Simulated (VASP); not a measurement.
# HoS4 (P-43m) in VASP: notebook

HoS4 is run at these levels: PBE; tasks: single point, relaxation of cell and atoms.

Everything below comes from runs of VASP 6.6.1. Logs are shortened: lines on timing, memory, paths and dates and some standing lists are left out, and cuts for length are marked.

### 1 The cell of the first run

Symmetry: P-43m, No. 215, cubic system. The conventional cell has a = 4.846 Å, b = 4.846 Å, c = 4.846 Å, α = 90.00°, β = 90.00°, γ = 90.00°. Ho (site symmetry -43m) has 4 S at 2.59 Å within 3.4 Å. Within 3.6 Å of S (site symmetry 3m) lie 1 Ho at 2.59 Å and 9 S at 2.62 to 3.52 Å.

The cell was generated, and may not be a known phase.

### 2 Single point, PBE

Contents of INCAR:

```
ALGO = Normal ; EDIFF = 1E-6
ENCUT = 500 ; GGA = PE
GGA_COMPAT = F ; ISIF = 2
ISMEAR = 0 ; LASPH = T
LCHARG = F ; LMAXMIX = 6
LREAL = F ; LWAVE = F
NBANDS = 24 ; NELM = 200
PREC = Accurate ; SIGMA = 0.1
```

Contents of KPOINTS:

```
k-points
0
Gamma
  4 4 4
```

Contents of POSCAR:

```
HoS4
1.0
    4.8460354358      0.0000000000      0.0000000000
    0.0000000000      4.8460354358      0.0000000000
    0.0000000000      0.0000000000      4.8460354358
Ho S
1 4
Direct
    0.0000000000      0.0000000000      0.0000000000
    0.3088886733      0.3088886733      0.3088886733
    0.6911113267      0.6911113267      0.3088886733
    0.3088886733      0.6911113267      0.6911113267
    0.6911113267      0.3088886733      0.6911113267
```

Potentials or basis: VASP PAW PBE potentials, release 64 (Ho_3, S), 4f in core.

Run with:

```console
> cat potpaw_PBE.64/Ho_3/POTCAR potpaw_PBE.64/S/POTCAR > POTCAR
> mpirun -np 1 vasp_std > vasp.out
```

OUTCAR:

```text
EDIFF = 1E-6
   ENCUT = 500
   GGA = PE
   ISIF = 2
   ISMEAR = 0
   LASPH = T
   LREAL = F
   NELM = 200
   PREC = Accurate

 ion  position               nearest neighbor table
   1  0.000  0.000  0.000-   2 2.59   3 2.59   4 2.59   5 2.59
   2  0.309  0.309  0.309-   1 2.59   3 2.62   4 2.62   5 2.62
   3  0.691  0.691  0.309-   1 2.59   2 2.62   4 2.62   5 2.62
   4  0.309  0.691  0.691-   1 2.59   2 2.62   3 2.62   5 2.62
   5  0.691  0.309  0.691-   1 2.59   2 2.62   3 2.62   4 2.62

  LATTYP: Found a simple cubic cell.
 ALAT       =     4.8460354358

  Lattice vectors:

 A1 = (   4.8460354358,   0.0000000000,   0.0000000000)
 A2 = (   0.0000000000,   4.8460354358,   0.0000000000)
 A3 = (   0.0000000000,   0.0000000000,   4.8460354358)

Analysis of symmetry for initial positions (statically):
=====================================================================
 Subroutine PRICEL returns:
 Original cell was already a primitive cell.

 Routine SETGRP: Setting up the symmetry group for a
 simple cubic supercell.

 Subroutine GETGRP returns: Found 24 space group operations
 (whereof 24 operations were pure point group operations)
 out of a pool of 48 trial point group operations.

The static configuration has the point symmetry T_d .

Analysis of symmetry for dynamics (positions and initial velocities):
=====================================================================
 Subroutine PRICEL returns:
 Original cell was already a primitive cell.

 Routine SETGRP: Setting up the symmetry group for a
 simple cubic supercell.

 Subroutine GETGRP returns: Found 24 space group operations
 (whereof 24 operations were pure point group operations)
 out of a pool of 48 trial point group operations.

The dynamic configuration has the point symmetry T_d .

 Subroutine INISYM returns: Found 24 space group operations
 (whereof 24 operations are pure point group operations),
 and found     1 'primitive' translations

----------------------------------------------------------------------------------------

                                     Primitive cell

  volume of cell :     113.8046

  direct lattice vectors                    reciprocal lattice vectors
     4.846035436  0.000000000  0.000000000     0.206354248  0.000000000  0.000000000
     0.000000000  4.846035436  0.000000000     0.000000000  0.206354248  0.000000000
     0.000000000  0.000000000  4.846035436     0.000000000  0.000000000  0.206354248

  length of vectors
     4.846035436  4.846035436  4.846035436     0.206354248  0.206354248  0.206354248

  position of ions in fractional coordinates (direct lattice)
     0.000000000  0.000000000  0.000000000
     0.308888673  0.308888673  0.308888673
     0.691111327  0.691111327  0.308888673
     0.308888673  0.691111327  0.691111327
     0.691111327  0.308888673  0.691111327

  ion indices of the primitive-cell ions
   primitive index   ion index
                 1           1
                 2           2
                 3           3
                 4           4
                 5           5

----------------------------------------------------------------------------------------

 KPOINTS: k-points

Automatic generation of k-mesh.
 Grid dimensions read from file:
 generate k-points for:    4    4    4

 Generating k-lattice:

  Cartesian coordinates                     Fractional coordinates (reciprocal lattice)
     0.051588562  0.000000000  0.000000000     0.250000000  0.000000000  0.000000000
     0.000000000  0.051588562  0.000000000     0.000000000  0.250000000  0.000000000
     0.000000000  0.000000000  0.051588562     0.000000000  0.000000000  0.250000000

  Length of vectors
     0.051588562  0.051588562  0.051588562

  Shift w.r.t. Gamma in fractional coordinates (k-lattice)
     0.000000000  0.000000000  0.000000000

 Subroutine IBZKPT returns following result:
 ===========================================

 Found     10 irreducible k-points:

 Following reciprocal coordinates:
            Coordinates               Weight
  0.000000  0.000000  0.000000      1.000000
  0.250000  0.000000  0.000000      6.000000
  0.500000  0.000000  0.000000      3.000000
  0.250000  0.250000  0.000000     12.000000
  0.500000  0.250000  0.000000     12.000000
  0.500000  0.500000  0.000000      3.000000
  0.250000  0.250000  0.250000      8.000000
  0.500000  0.250000  0.250000     12.000000
  0.500000  0.500000  0.250000      6.000000
  0.500000  0.500000  0.500000      1.000000
   k-points           NKPTS =     10   k-points in BZ     NKDIM =     10   number of bands    NBANDS=     24
   number of dos      NEDOS =    301   number of ions     NIONS =      5
   total plane-waves  NPLWV =  46656
   dimension x,y,z NGX =    36 NGY =   36 NGZ =   36
   dimension x,y,z NGXF=    72 NGYF=   72 NGZF=   72
   ions per type =               1   4
   NGX,Y,Z   is equivalent  to a cutoff of  12.35, 12.35, 12.35 a.u.
   NGXF,Y,Z  is equivalent  to a cutoff of  24.70, 24.70, 24.70 a.u.
 SYSTEM =  unknown system
   PREC   = accura    normal or accurate (medium, high low for compatibility)
   ISTART =      0    job   : 0-new  1-cont  2-samecut
   ICHARG =      2    charge: 1-file 2-atom 10-const
   ISPIN  =      1    spin polarized calculation?
   LNONCOLLINEAR =      F non collinear calculations
   LSORBIT =      F    spin-orbit coupling
   LASPH  =      T    aspherical Exc in radial PAW
   ENCUT  =  500.0 eV  36.75 Ry    6.06 a.u.   8.84  8.84  8.84*2*pi/ulx,y,z
   NELM   =    200;   NELMIN=  2; NELMDL= -5     # of ELM steps
   EDIFF  = 0.1E-05   stopping-criterion for ELM
   LREAL  =      F    real-space projection
   EDIFFG = 0.1E-04   stopping-criterion for IOM
   NSW    =      0    number of steps for IOM
   IBRION =     -1    ionic relax: 0-MD 1-quasi-New 2-CG
   NFREE  =      0    steps in history (QN), initial steepest desc. (CG)
   ISIF   =      2    stress and relaxation
   ISYM   =      2    0-nonsym 1-usesym 2-fastsym
   POTIM  = 0.5000    time-step for ionic-motion
   TEBEG  =    0.0;   TEEND  =   0.0 temperature during run
   PSTRESS=    0.0 pullay stress
   NELECT =      33.0000    total number of electrons
   NUPDOWN=      -1.0000    fix difference up-down
   EMIN   =  10.00;   EMAX   =-10.00  energy-range for DOS
   EFERMI =   0.00;   METHOD = LEGACY
   ISMEAR =     0;   SIGMA  =   0.10  broadening in eV -4-tet -1-fermi 0-gaus
   EFERMI_NEDOS =   21; number of points for ismear=-14 and -15
   IALGO  =     38    algorithm
   IMIX   =      4    mixing-type and parameters
     AMIX     =   0.40;   BMIX     =  1.00
     AMIX_MAG =   1.60;   BMIX_MAG =  1.00
  volume/ion in A,a.u.               =      22.76       153.60
  Fermi-wavevector in a.u.,A,eV,Ry     =   1.083576  2.047663 15.975116  1.174138
  Thomas-Fermi vector in A             =   2.219646
   LORBIT       =      0    0 simple, 1 ext, 2 COOP (PROOUT), +10 PAW based schemes
   GGA     = PE    functional components
   LHFCALC =     F    Hartree Fock is set to
   AEXX    =    0.0000 exact exchange contribution
   IVDW    =     0    specifies the selected vdW correction
   LEPSILON=     F    determine dielectric tensor
   LRPA    =     F    only Hartree local field effects (RPA)
 non-spin polarized calculation
 Gauss-broadening in eV      SIGMA  =   0.10
  energy-cutoff  :      500.00
  volume of cell :      113.80
 maximum number of plane-waves:      2945
 NGX is ok and might be reduce to    36

 number of electron      32.9999999 magnetization

 Free energy of the ion-electron system (eV)
  ---------------------------------------------------
  ext. energy  EPLUGINS =         0.00000000
  ---------------------------------------------------
  free energy    TOTEN  =       -19.97918643 eV

  energy without entropy =      -19.94508346  energy(sigma->0) =      -19.96213495

 E-fermi :   3.6182     XC(G=0):  -9.6079

 val. band max:        3.5407747489   @ k =   0.5000   0.2500   0.0000
 cond. band min:       3.6273567506   @ k =   0.5000   0.2500   0.2500
 fundamental gap:      0.0865820017
 Fermi energy:         3.6181765272

 k-point     1 :       0.0000    0.0000    0.0000
  band No.  band energies     occupation
      1     -20.0380      2.00000
      2     -20.0380      2.00000
      3     -20.0380      2.00000
      4     -10.9389      2.00000
      5      -7.6565      2.00000
      6      -7.6565      2.00000
[... 16 lines left out ...]
     23       7.4089      0.00000
     24       7.4089      0.00000

 k-point     2 :       0.2500    0.0000    0.0000
  band No.  band energies     occupation
      1     -20.0460      2.00000
      2     -20.0371      2.00000
      3     -20.0371      2.00000
      4     -10.7649      2.00000
      5      -8.0506      2.00000
      6      -7.6505      2.00000
[... 16 lines left out ...]
     23       7.9874      0.00000
     24       7.9874      0.00000

 k-point     3 :       0.5000    0.0000    0.0000
  band No.  band energies     occupation
      1     -20.0540      2.00000
      2     -20.0361      2.00000
      3     -20.0361      2.00000
      4     -10.5442      2.00000
      5      -8.4660      2.00000
      6      -7.6444      2.00000
[... 16 lines left out ...]
     23       8.4381      0.00000
     24       8.4381      0.00000

 k-point     4 :       0.2500    0.2500    0.0000
  band No.  band energies     occupation
      1     -20.0451      2.00000
      2     -20.0443      2.00000
      3     -20.0362      2.00000
      4     -10.6209      2.00000
      5      -8.0466      2.00000
      6      -7.9162      2.00000
[... 16 lines left out ...]
     23       8.1148      0.00000
     24       8.2335      0.00000

 k-point     5 :       0.5000    0.2500    0.0000
  band No.  band energies     occupation
      1     -20.0523      2.00000
      2     -20.0434      2.00000
      3     -20.0354      2.00000
      4     -10.4451      2.00000
      5      -8.3328      2.00000
      6      -7.8904      2.00000
[... 16 lines left out ...]
     23       8.2431      0.00000
     24       8.8438      0.00000

 k-point     6 :       0.5000    0.5000    0.0000
  band No.  band energies     occupation
      1     -20.0506      2.00000
      2     -20.0506      2.00000
      3     -20.0347      2.00000
      4     -10.3296      2.00000
      5      -8.1422      2.00000
      6      -8.1422      2.00000
[... 16 lines left out ...]
     23       8.5208      0.00000
     24       8.5208      0.00000

 k-point     7 :       0.2500    0.2500    0.2500
  band No.  band energies     occupation
      1     -20.0442      2.00000
      2     -20.0432      2.00000
      3     -20.0432      2.00000
      4     -10.4948      2.00000
      5      -8.0266      2.00000
      6      -7.9090      2.00000
[... 16 lines left out ...]
     23       8.6246      0.00000
     24       8.6247      0.00000

 k-point     8 :       0.5000    0.2500    0.2500
  band No.  band energies     occupation
      1     -20.0508      2.00000
      2     -20.0426      2.00000
      3     -20.0421      2.00000
      4     -10.3438      2.00000
      5      -8.2487      2.00000
      6      -7.9213      2.00000
[... 16 lines left out ...]
     23       8.3015      0.00000
     24       9.2136      0.00000

 k-point     9 :       0.5000    0.5000    0.2500
  band No.  band energies     occupation
      1     -20.0493      2.00000
      2     -20.0493      2.00000
      3     -20.0414      2.00000
      4     -10.2259      2.00000
      5      -8.1357      2.00000
      6      -8.1357      2.00000
[... 16 lines left out ...]
     23       8.9175      0.00000
     24       8.9175      0.00000

 k-point    10 :       0.5000    0.5000    0.5000
  band No.  band energies     occupation
      1     -20.0481      2.00000
      2     -20.0481      2.00000
      3     -20.0481      2.00000
      4     -10.1058      2.00000
      5      -8.1292      2.00000
      6      -8.1292      2.00000
[... 16 lines left out ...]
     23       9.2418      0.00000
     24       9.2418      0.00000

------------------------ aborting loop because EDIFF is reached ----------------------------------------

  FORCE on cell =-STRESS in cart. coord.  units (eV):
  Direction    XX          YY          ZZ          XY          YZ          ZX
  --------------------------------------------------------------------------------------
  -------------------------------------------------------------------------------------
  Total       -0.0867626     -0.0867626     -0.0867626     -0.0000000      0.0000000     -0.0000000
  in kB       -1.2214720     -1.2214720     -1.2214720     -0.0000000      0.0000000     -0.0000000
  external PRESSURE =      -1.2214720 kB  Pullay stress =       0.0000000 kB

 VOLUME and BASIS-vectors are now :
 -----------------------------------------------------------------------------
  energy-cutoff  :      500.00
  volume of cell :      113.80
      direct lattice vectors                 reciprocal lattice vectors
     4.846035436  0.000000000  0.000000000     0.206354248  0.000000000  0.000000000
     0.000000000  4.846035436  0.000000000     0.000000000  0.206354248  0.000000000
     0.000000000  0.000000000  4.846035436     0.000000000  0.000000000  0.206354248

 POSITION                                       TOTAL-FORCE (eV/Angst)
 -----------------------------------------------------------------------------------
      0.00000      0.00000      0.00000         0.000000      0.000000      0.000000
      1.49689      1.49689      1.49689         0.002341      0.002341      0.002341
      3.34915      3.34915      1.49689        -0.002341     -0.002341      0.002341
      1.49689      3.34915      3.34915         0.002341     -0.002341     -0.002341
      3.34915      1.49689      3.34915        -0.002341      0.002341     -0.002341
 -----------------------------------------------------------------------------------
    total drift:                               -0.000000     -0.000000     -0.000000

  FREE ENERGIE OF THE ION-ELECTRON SYSTEM (eV)
  ---------------------------------------------------
  free  energy   TOTEN  =       -19.9791864343 eV

  energy  without entropy=      -19.9450834622  energy(sigma->0) =      -19.96213495
```

It took 22 s on 1 thread of Intel Xeon Platinum 8375C at 2.90GHz (Ice Lake), shared host; peak memory 0.21 GiB.

What came out:

| Item | Value |
| --- | --- |
| Free energy | -19.9792 eV |
| Pressure | -0.1 GPa |
| Largest force | 0.004 eV/Å |
| Band gap on the k mesh | zero (an odd number of electrons rules out a gap without spin polarisation) |

Forces on the atoms (eV/Å):
```
Ho   0.000  0.000  0.000
S    0.002  0.002  0.002
S   -0.002 -0.002  0.002
S    0.002 -0.002 -0.002
S   -0.002  0.002 -0.002
```

Caveat: spin-orbit coupling is left out, which moves the levels of the heavy elements; the 4f electrons are frozen in the core, so they carry no moment and show no levels; an odd number of electrons without spin polarisation forces a metal; a magnetic or distorted state may lie lower; the run has no spin polarisation.

### 3 Single point, PBE

This run uses another cell than the first one, of 26.01 Å³/atom.

Contents of INCAR:

```
SYSTEM = HoS4
PREC = Accurate
ENCUT = 500
EDIFF = 1E-6
ISMEAR = 0
SIGMA = 0.1
LREAL = .FALSE.
LASPH = .TRUE.
NELM = 200
ALGO = Normal
ISIF = 2
LWAVE = .FALSE.
LCHARG = .FALSE.
GGA = PE
NBANDS = 24
GGA_COMPAT = .FALSE.
LMAXMIX = 6
```

Contents of KPOINTS:

```
regular mesh
0
G
  4 4 4
  0 0 0
```

Contents of POSCAR:

```
HoS4
1.0
    5.0665789600      0.0000000000      0.0000000000
    0.0000000000      5.0665789600      0.0000000000
    0.0000000000      0.0000000000      5.0665789600
Ho S
1 4
Direct
    0.0000000000      0.0000000000      0.0000000000
    0.2500000000      0.2500000000      0.2500000000
    0.7500000000      0.7500000000      0.2500000000
    0.2500000000      0.7500000000      0.7500000000
    0.7500000000      0.2500000000      0.7500000000
```

Potentials or basis: VASP PAW PBE potentials, release 64 (Ho_3, S), 4f in core.

Run with:

```console
> cat potpaw_PBE.64/Ho_3/POTCAR potpaw_PBE.64/S/POTCAR > POTCAR
> mpirun -np 1 vasp_std > vasp.out
```

It took 33 s on 1 thread of Intel Xeon Platinum 8375C at 2.90GHz (Ice Lake), shared host; peak memory 0.24 GiB.

It converged, with:

```
Free energy            : -14.9114 eV
Pressure               : 17.3 GPa
Band gap on the k mesh : zero (an odd number of electrons rules out a gap without spin polarisation)
```

Levels at points of the mesh, in eV from the Fermi level:
```csv
k point,band 14,band 15,band 16,band 17,band 18,band 19
"(0.00, 0.00, 0.00)",-0.48,-0.48,-0.48,0.44,0.44,0.44
"(0.50, 0.00, 0.00)",-1.02,-1.00,-0.45,-0.45,0.62,0.62
"(0.50, 0.50, 0.00)",-0.58,-0.58,-0.58,0.01,0.01,0.43
"(0.50, 0.50, 0.50)",-0.49,-0.49,-0.49,0.40,0.40,0.40
```

Caveat: the cell stands under pressure; spin-orbit coupling is left out, which moves the levels of the heavy elements; the 4f electrons are frozen in the core, so they carry no moment and show no levels; an odd number of electrons without spin polarisation forces a metal; a magnetic or distorted state may lie lower; the run has no spin polarisation.

(Part 1 of 2 ends here.)

The gap in the log of VASP goes by the Fermi energy; the results here count the filled bands.